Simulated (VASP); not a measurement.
Here is a VASP 6.6.1 calculation.

INCAR

```
PREC     = Accurate       # precision mode
ENCUT    = 600            # plane-wave cutoff, eV
EDIFF    = 1E-6           # SCF threshold, eV
ISMEAR   = 0              # smearing method
SIGMA    = 0.1            # smearing width, eV
LREAL    = F              # projectors in reciprocal space
LASPH    = T              # aspherical terms in the spheres
NELM     = 120            # most SCF steps
ALGO     = Normal         # electronic algorithm
ISIF     = 2              # what is computed and relaxed
LWAVE    = F              # write WAVECAR
LCHARG   = F              # write CHGCAR
GGA      = PE             # functional
IVDW     = 12             # dispersion correction
NBANDS   = 22             # bands
GGA_COMPAT= F
```

Contents of KPOINTS:

```
regular mesh
0
Gamma
  18 18 6
```

The input POSCAR:

```
Re
1.0
    2.7587459825      0.0000000000      0.0000000000
   -1.3793729912      2.3891441035      0.0000000000
    0.0000000000      0.0000000000      8.8933177283
Re
4
Direct
    0.0000000000      0.0000000000      0.0000000000
    0.3333333333      0.6666666667      0.2500000000
    0.0000000000      0.0000000000      0.5000000000
    0.6666666667      0.3333333333      0.7500000000
```

Potentials or basis: VASP PAW PBE potentials, release 64 (Re).

The run is started by

```sh
$ cat potpaw_PBE.64/Re/POTCAR > POTCAR
$ mpirun -np 1 vasp_std > vasp.out
```

Predict the dispersion energy per atom.

-0.658 eV.

Predict the pressure.

-0.2 GPa.

Estimate the band gap on the k mesh.

zero (bands 14 and 15 overlap by 2.56 eV).

Stress tensor (GPa, compression positive):
```
-0.22  0.00  0.00
 0.00 -0.22  0.00
 0.00  0.00 -0.30
```

Caveat: spin-orbit coupling is left out, which moves the levels of the heavy elements.

Cost: the PBE+D3(BJ) single point behind this (4 atoms in its input) took 7.1 min (wall time) on one MPI rank of virtual AMD Turin. The host was shared with other jobs.
